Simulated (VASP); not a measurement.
# AlCo (CsCl type) (Pm-3m) in VASP: a series of runs

Runs on AlCo (CsCl type). Level: PBE. Tasks: single point.

All numbers are computed with VASP 6.6.1; they aren't measurements. Logs are shortened: lines on timing, memory, paths and dates and some standing lists are left out, and cuts for length are marked.

## Step 1: The cell of the first run

Symmetry: Pm-3m, No. 221, cubic system. Conventional cell: a = 2.853 Å, b = 2.853 Å, c = 2.853 Å, α = 90.00°, β = 90.00°, γ = 90.00°. Co (site symmetry m-3m) has 8 Al at 2.47 Å and 6 Co at 2.85 Å within 3.3 Å. Al (site symmetry m-3m) has 8 Co at 2.47 Å and 6 Al at 2.85 Å within 3.3 Å.

## Step 2: Single point, PBE

Contents of INCAR:

```
PREC = Accurate ; ENCUT = 520
EDIFF = 1E-6 ; ISMEAR = -1
SIGMA = 0.1 ; LREAL = F
LASPH = T ; NELM = 60
ALGO = Normal ; ISIF = 2
LWAVE = F ; LCHARG = T
GGA = PE ; LELF = T
LVHAR = T ; NBANDS = 20
```

Contents of KPOINTS:

```
regular mesh
0
Gamma
  13 9 9
```

Contents of POSCAR:

```
AlCo
1.0
    0.0000000000      0.0000000000      2.8528193275
    2.8528193275     -2.8528193275      0.0000000000
    2.8528193275      2.8528193275      0.0000000000
Co Al
2 2
Direct
    0.0000000000      0.0000000000      0.0000000000
    0.0000000000      0.5000000000      0.5000000000
    0.5000000000      0.5000000000      0.0000000000
    0.5000000000      0.0000000000      0.5000000000
```

Potentials or basis: VASP PAW PBE potentials, release 64 (Co, Al).

Launch:

```console
$ cat potpaw_PBE.64/Co/POTCAR potpaw_PBE.64/Al/POTCAR > POTCAR
$ mpirun -np 1 vasp_std > vasp.out
```

OUTCAR:

```text
PREC = Accurate
   ENCUT = 520
   EDIFF = 1E-6
   ISMEAR = -1
   LREAL = F
   LASPH = T
   NELM = 60
   ISIF = 2
   GGA = PE

 ion  position               nearest neighbor table
   1  0.000  0.000  0.000-   3 2.47   4 2.47   4 2.47   3 2.47   3 2.47   4 2.47   4 2.47   3 2.47
                             2 2.85   2 2.85   2 2.85   2 2.85
   2  0.000  0.500  0.500-   3 2.47   4 2.47   3 2.47   4 2.47   3 2.47   4 2.47   3 2.47   4 2.47
                             1 2.85   1 2.85   1 2.85   1 2.85
   3  0.500  0.500  0.000-   1 2.47   2 2.47   2 2.47   1 2.47   1 2.47   2 2.47   2 2.47   1 2.47
                             4 2.85   4 2.85   4 2.85   4 2.85
   4  0.500  0.000  0.500-   1 2.47   2 2.47   1 2.47   2 2.47   1 2.47   2 2.47   1 2.47   2 2.47
                             3 2.85   3 2.85   3 2.85   3 2.85

  LATTYP: Found a simple tetragonal cell.
 ALAT       =     4.0344957840
 C/A-ratio  =     0.7071067812

  Lattice vectors:

 A1 = (   2.8528193275,  -2.8528193275,   0.0000000000)
 A2 = (   2.8528193275,   2.8528193275,   0.0000000000)
 A3 = (   0.0000000000,   0.0000000000,   2.8528193275)

Analysis of symmetry for initial positions (statically):
=====================================================================
 Subroutine PRICEL returns following result:

  LATTYP: Found a simple cubic cell.
 ALAT       =     2.8528193275

  Lattice vectors:

 A1 = (   0.0000000000,   0.0000000000,   2.8528193275)
 A2 = (   0.0000000000,  -2.8528193275,   0.0000000000)
 A3 = (   2.8528193275,   0.0000000000,   0.0000000000)

   2 primitive cells build up your supercell.

 Routine SETGRP: Setting up the symmetry group for a
 simple tetragonal supercell.

 Subroutine GETGRP returns: Found 16 space group operations
 (whereof 16 operations were pure point group operations)
 out of a pool of 16 trial point group operations.

The static configuration has the point symmetry D_4h.

Analysis of symmetry for dynamics (positions and initial velocities):
=====================================================================
 Subroutine PRICEL returns following result:

  LATTYP: Found a simple cubic cell.
 ALAT       =     2.8528193275

  Lattice vectors:

 A1 = (   0.0000000000,   0.0000000000,   2.8528193275)
 A2 = (   0.0000000000,  -2.8528193275,   0.0000000000)
 A3 = (   2.8528193275,   0.0000000000,   0.0000000000)

   2 primitive cells build up your supercell.

 Routine SETGRP: Setting up the symmetry group for a
 simple tetragonal supercell.

 Subroutine GETGRP returns: Found 16 space group operations
 (whereof 16 operations were pure point group operations)
 out of a pool of 16 trial point group operations.

The dynamic configuration has the point symmetry D_4h.

 Subroutine INISYM returns: Found 16 space group operations
 (whereof 16 operations are pure point group operations),
 and found     2 'primitive' translations

----------------------------------------------------------------------------------------

                                     Primitive cell

  volume of cell :      23.2179

  direct lattice vectors                    reciprocal lattice vectors
     0.000000000  0.000000000  2.852819327     0.000000000  0.000000000  0.350530435
     0.000000000 -2.852819327  0.000000000     0.000000000 -0.350530435  0.000000000
     2.852819327  0.000000000  0.000000000     0.350530435  0.000000000  0.000000000

  length of vectors
     2.852819327  2.852819327  2.852819327     0.350530435  0.350530435  0.350530435

  position of ions in fractional coordinates (direct lattice)
     0.000000000  0.000000000  0.000000000
     0.500000000  0.500000000  0.500000000

  ion indices of the primitive-cell ions
   primitive index   ion index
                 1           1
                 2           3

----------------------------------------------------------------------------------------

 KPOINTS: regular mesh

Automatic generation of k-mesh.
 Grid dimensions read from file:
 generate k-points for:   13    9    9

 Generating k-lattice:

  Cartesian coordinates                     Fractional coordinates (reciprocal lattice)
     0.000000000  0.000000000  0.026963880     0.076923077  0.000000000  0.000000000
     0.019473913 -0.019473913  0.000000000     0.000000000  0.111111111  0.000000000
     0.019473913  0.019473913  0.000000000     0.000000000  0.000000000  0.111111111

  Length of vectors
     0.026963880  0.027540272  0.027540272

  Shift w.r.t. Gamma in fractional coordinates (k-lattice)
     0.000000000  0.000000000  0.000000000

 Subroutine IBZKPT returns following result:
 ===========================================

 Found    105 irreducible k-points:

 Following reciprocal coordinates:
            Coordinates               Weight
  0.000000  0.000000  0.000000      1.000000
  0.076923  0.000000  0.000000      2.000000
  0.153846  0.000000  0.000000      2.000000
  0.230769  0.000000  0.000000      2.000000
  0.307692  0.000000  0.000000      2.000000
  0.384615  0.000000  0.000000      2.000000
[... 16 lines left out ...]
  0.076923  0.333333  0.000000      8.000000
  0.153846  0.333333  0.000000      8.000000
 [... further k-points ...]
   k-points           NKPTS =    105   k-points in BZ     NKDIM =    105   number of bands    NBANDS=     20
   number of dos      NEDOS =    301   number of ions     NIONS =      4
   total plane-waves  NPLWV =  21600
   dimension x,y,z NGX =    24 NGY =   30 NGZ =   30
   dimension x,y,z NGXF=    48 NGYF=   60 NGZF=   60
   ions per type =               2   2
   NGX,Y,Z   is equivalent  to a cutoff of  13.99, 12.36, 12.36 a.u.
   NGXF,Y,Z  is equivalent  to a cutoff of  27.97, 24.72, 24.72 a.u.
 SYSTEM =  unknown system
   PREC   = accura    normal or accurate (medium, high low for compatibility)
   ISTART =      0    job   : 0-new  1-cont  2-samecut
   ICHARG =      2    charge: 1-file 2-atom 10-const
   ISPIN  =      1    spin polarized calculation?
   LNONCOLLINEAR =      F non collinear calculations
   LSORBIT =      F    spin-orbit coupling
   LASPH  =      T    aspherical Exc in radial PAW
   ENCUT  =  520.0 eV  38.22 Ry    6.18 a.u.   5.30  7.50  7.50*2*pi/ulx,y,z
   NELM   =     60;   NELMIN=  2; NELMDL= -5     # of ELM steps
   EDIFF  = 0.1E-05   stopping-criterion for ELM
   LREAL  =      F    real-space projection
   EDIFFG = 0.1E-04   stopping-criterion for IOM
   NSW    =      0    number of steps for IOM
   IBRION =     -1    ionic relax: 0-MD 1-quasi-New 2-CG
   NFREE  =      0    steps in history (QN), initial steepest desc. (CG)
   ISIF   =      2    stress and relaxation
   ISYM   =      2    0-nonsym 1-usesym 2-fastsym
   POTIM  = 0.5000    time-step for ionic-motion
   TEBEG  =    0.0;   TEEND  =   0.0 temperature during run
   PSTRESS=    0.0 pullay stress
   NELECT =      24.0000    total number of electrons
   NUPDOWN=      -1.0000    fix difference up-down
   EMIN   =  10.00;   EMAX   =-10.00  energy-range for DOS
   EFERMI =   0.00;   METHOD = LEGACY
   ISMEAR =    -1;   SIGMA  =   0.10  broadening in eV -4-tet -1-fermi 0-gaus
   EFERMI_NEDOS =   21; number of points for ismear=-14 and -15
   IALGO  =     38    algorithm
   IMIX   =      4    mixing-type and parameters
     AMIX     =   0.40;   BMIX     =  1.00
     AMIX_MAG =   1.60;   BMIX_MAG =  1.00
  volume/ion in A,a.u.               =      11.61        78.34
  Fermi-wavevector in a.u.,A,eV,Ry     =   1.313795  2.482713 23.484440  1.726058
  Thomas-Fermi vector in A             =   2.444093
   LORBIT       =      0    0 simple, 1 ext, 2 COOP (PROOUT), +10 PAW based schemes
   GGA     = PE    functional components
   LHFCALC =     F    Hartree Fock is set to
   AEXX    =    0.0000 exact exchange contribution
   IVDW    =     0    specifies the selected vdW correction
   LEPSILON=     F    determine dielectric tensor
   LRPA    =     F    only Hartree local field effects (RPA)
 non-spin polarized calculation
  energy-cutoff  :      520.00
  volume of cell :       46.44
 maximum number of plane-waves:      1275
 NGX is ok and might be reduce to    24
   NGX = 11   NGY = 15   NGZ = 15

 number of electron      23.9999995 magnetization

 Free energy of the ion-electron system (eV)
  ---------------------------------------------------
  ext. energy  EPLUGINS =         0.00000000
  ---------------------------------------------------
  free energy    TOTEN  =       -24.00633579 eV

  energy without entropy =      -23.94802899  energy(sigma->0) =      -23.97718239

 E-fermi :  10.4851     XC(G=0): -12.2507

 val. band max:       10.4824307743   @ k =   0.0769   0.1111   0.1111
 cond. band min:      10.5081480281   @ k =   0.4615   0.4444   0.3333
 fundamental gap:      0.0257172538
 Fermi energy:        10.4851014574

 k-point     1 :       0.0000    0.0000    0.0000
  band No.  band energies     occupation
      1      -0.5193      2.00000
      2       5.2957      2.00000
      3       7.4917      2.00000
      4       7.5885      2.00000
      5       7.5895      2.00000
      6       7.8631      2.00000
[... 12 lines left out ...]
     19      19.2568      0.00000
     20      19.2570      0.00000

 k-point     2 :       0.0769    0.0000    0.0000
  band No.  band energies     occupation
      1      -0.4074      2.00000
      2       5.3581      2.00000
      3       7.5779      2.00000
      4       7.6090      2.00000
      5       7.6195      2.00000
      6       7.6951      2.00000
[... 12 lines left out ...]
     19      19.2429      0.00000
     20      20.2066      0.00000

 k-point     3 :       0.1538    0.0000    0.0000
  band No.  band energies     occupation
      1      -0.0738      2.00000
      2       5.5372      2.00000
      3       7.3869      2.00000
      4       7.3869      2.00000
      5       7.5049      2.00000
      6       7.7068      2.00000
[... 12 lines left out ...]
     19      19.2016      0.00000
     20      20.7391      0.00000

 k-point     4 :       0.2308    0.0000    0.0000
  band No.  band energies     occupation
      1       0.4746      2.00000
      2       5.8074      2.00000
      3       7.0952      2.00000
      4       7.0952      2.00000
      5       7.2471      2.00000
      6       7.8338      2.00000
[... 429 lines left out ...]
 k-point    23 :       0.0769    0.3333    0.0000
  band No.  band energies     occupation
      1       0.6227      2.00000
      2       3.4162      2.00000
      3       7.0016      2.00000
      4       7.6375      2.00000
      5       7.6898      2.00000
      6       7.7125      2.00000
[... 12 lines left out ...]
     19      19.8292      0.00000
     20      21.5016      0.00000

 k-point    24 :       0.1538    0.3333    0.0000
  band No.  band energies     occupation
      1       0.9429      2.00000
      2       3.6748      2.00000
      3       7.1671      2.00000
      4       7.5750      2.00000
      5       7.7136      2.00000
      6       7.7358      2.00000
[... 12 lines left out ...]
     19      17.9851      0.00000
     20      22.7784      0.00000

 [... further k-points ...]
[... 5 lines left out ...]
  --------------------------------------------------------------------------------------
  -------------------------------------------------------------------------------------
  Total       -0.0104780     -0.0104780      0.0067136      0.0000000     -0.0000000      0.0000000
  in kB       -0.3615245     -0.3615245      0.2316390      0.0000000     -0.0000000      0.0000000
  external PRESSURE =      -0.1638033 kB  Pullay stress =       0.0000000 kB

 VOLUME and BASIS-vectors are now :
 -----------------------------------------------------------------------------
  energy-cutoff  :      520.00
  volume of cell :       46.44
      direct lattice vectors                 reciprocal lattice vectors
     0.000000000  0.000000000  2.852819327     0.000000000  0.000000000  0.350530435
     2.852819327 -2.852819327  0.000000000     0.175265218 -0.175265218  0.000000000
     2.852819327  2.852819327  0.000000000     0.175265218  0.175265218  0.000000000

 POSITION                                       TOTAL-FORCE (eV/Angst)
 -----------------------------------------------------------------------------------
      0.00000      0.00000      0.00000         0.000000      0.000000      0.000000
      2.85282      0.00000      0.00000         0.000000      0.000000      0.000000
      1.42641     -1.42641      1.42641        -0.000000     -0.000000      0.000000
      1.42641      1.42641      1.42641        -0.000000     -0.000000      0.000000
 -----------------------------------------------------------------------------------
    total drift:                                0.000000      0.000000      0.000000

  FREE ENERGIE OF THE ION-ELECTRON SYSTEM (eV)
  ---------------------------------------------------
  free  energy   TOTEN  =       -24.0063357910 eV

  energy  without entropy=      -23.9480289912  energy(sigma->0) =      -23.97718239
```

It took 80 s on 1 thread of Intel Xeon 8259CL, shared host; peak memory 0.22 GiB.

Results:

* Free energy: -24.0063 eV
* Pressure: 0.0 GPa
* Band gap on the k mesh: zero (bands 12 and 13 overlap by 1.01 eV)

Levels at points of the mesh, in eV from the Fermi level:
```
           k point  band 8  band 9  band 10  band 11  band 12  band 13  band 14  band 15  band 16  band 17
(0.00, 0.00, 0.00)   -1.45   -1.45    -0.79    -0.79    -0.79    -0.19     2.46     3.48     6.00     6.00
```

Caveat: the run has no spin polarisation.

## Step 3: Single point, PBE

Contents of INCAR:

```
SYSTEM = AlCo
PREC = Accurate
ENCUT = 520
EDIFF = 1E-7
ISMEAR = -1
SIGMA = 0.1
LREAL = .FALSE.
LASPH = .TRUE.
NELM = 100
ALGO = Normal
ISIF = 2
LWAVE = .FALSE.
LCHARG = .TRUE.
GGA = PE
LELF = .TRUE.
LVHAR = .TRUE.
NBANDS = 20
```

Contents of KPOINTS:

```
Automatic mesh
0
G
  13 9 9
  0 0 0
```

POSCAR is that of step 2.

Potentials or basis: VASP PAW PBE potentials, release 64 (Co, Al).

Launch:

```console
$ cat potpaw_PBE.64/Co/POTCAR potpaw_PBE.64/Al/POTCAR > POTCAR
$ mpirun -np 1 vasp_std > vasp.out
```

It took 2 min on 1 thread of Intel Xeon 8259CL, shared host; peak memory 0.22 GiB.

The run converged. Its results:

| Quantity | Value |
| --- | --- |
| Free energy | -24.0063 eV |
| Pressure | -0.1 GPa |
| Band gap on the k mesh | zero (bands 12 and 13 overlap by 1.01 eV) |

Levels at points of the mesh, in eV from the Fermi level:
```
           k point  band 8  band 9  band 10  band 11  band 12  band 13  band 14  band 15  band 16  band 17
(0.00, 0.00, 0.00)   -1.45   -1.45    -0.79    -0.79    -0.79    -0.19     2.46     3.48     6.00     6.00
```

Caveat: the run has no spin polarisation. Spin polarisation is off, so any magnetic state and its effect on volume and gap are missing.

The gap in the log of VASP goes by the Fermi energy; the results here count the filled bands.